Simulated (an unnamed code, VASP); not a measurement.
**Two plane-wave programs on Al2W2O**

```xyz
5
Lattice="3.3004 0.0000 0.0000 -1.6502 2.8582 0.0000 0.0000 0.0000 8.1052" Properties=species:S:1:pos:R:3 pbc="T T T"
Al    0.0000    1.9055    0.0000
Al    1.6502    0.9527    0.0000
W     0.0000    0.0000    6.2913
W     0.0000    0.0000    1.8139
O     0.0000    0.0000    0.0000
```

Alike in both runs: task relaxation of cell and atoms; functional PBE; k mesh 6 × 6 × 2; occupations gaussian, width 0.1 eV; no spin polarisation.

|  | VASP | unnamed code |
| --- | --- | --- |
| version | VASP 6.6.1 | unnamed code |
| potentials or method | VASP PAW PBE potentials, release 64 (Al, W_sv, O_h) | scalar-relativistic, plane waves, PAW |
| plane-wave cutoff (eV) | 1340 | 420 |
| valence electrons in the cell | 40 | 40 |

```tsv
	VASP	unnamed code	unnamed code less VASP
gap on the k mesh at the Fermi level, each at its own relaxed structure (eV)	none	none	-
relaxed volume (Å³/atom)	19.83	19.87	+0.035
relaxed length of the cell vector where the two differ most in proportion (Å)	6.278	6.257	-0.0215
```

A gap of «none» marks a metal or a gap that the smearing closes.

The k mesh is coarse, so the values compare programs but aren't converged. Spin-orbit coupling is off throughout. Noted on VASP's run: the volume moved by over 15 %.

How long it took:

|  | VASP | unnamed code |
| --- | --- | --- |
| wall time | not given | 27 s |
| run on | 1 core | 1 thread |
| processor | Intel Xeon 6975P-C (Granite Rapids) | Intel Xeon Platinum 8581C (Emerald Rapids) |
| launch command | `mpirun -np 1 vasp_std > vasp.out` | `dft run input.yaml --threads 1 --pin off --max-ram 2560MiB --backend cpu --events-out ev --progress --plain --runs-dir out` |

Each time is that of a single run on a shared host, so it is rough. The unnamed code's time covers its whole relaxation, of 20 steps. The unnamed code was a development build.
